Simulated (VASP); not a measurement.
Here is a VASP 6.6.1 calculation.

Contents of INCAR:

```
PREC = Accurate
ENCUT = 500
EDIFF = 1E-7
ISMEAR = 0
SIGMA = 0.05
LREAL = F
LASPH = T
NELM = 200
ALGO = Normal
ISIF = 4
LWAVE = F
LCHARG = F
IBRION = 2
NSW = 60
EDIFFG = -0.01
GGA_COMPAT = F
NELMIN = 4
LMAXMIX = 6
```

Contents of KPOINTS:

```
regular mesh
0
Gamma
  8 8 4
```

The input POSCAR:

```
ThTe
1.0
    3.8342944526      0.0000000000      0.0000000000
    0.0000000000      3.8342944526      0.0000000000
    0.0000000000      0.0000000000      9.7829830630
Th Te
2 2
Direct
    0.0000000000      0.5000000000      0.0000000000
    0.5000000000      0.0000000000      0.5000000000
    0.0000000000      0.0000000000      0.2500000000
    0.0000000000      0.0000000000      0.7500000000
```

Potentials or basis: VASP PAW LDA potentials, release 64 (Th, Te).

Launch:

```bash
$ cat potpaw_LDA.64/Th/POTCAR potpaw_LDA.64/Te/POTCAR > POTCAR
$ mpirun -np 1 vasp_std > vasp.out
```

(1) Predict the band gap on the k mesh.

## Answers

(1) zero (bands 18 and 19 overlap by 1.24 eV).

Caveat: spin-orbit coupling is left out, which moves the levels of the heavy elements.

Run time: the LDA cell relaxation behind this (4 atoms in its input) needed 6.1 min on one MPI rank of Intel Xeon 8259CL. The host was shared with other jobs, which can slow a run.
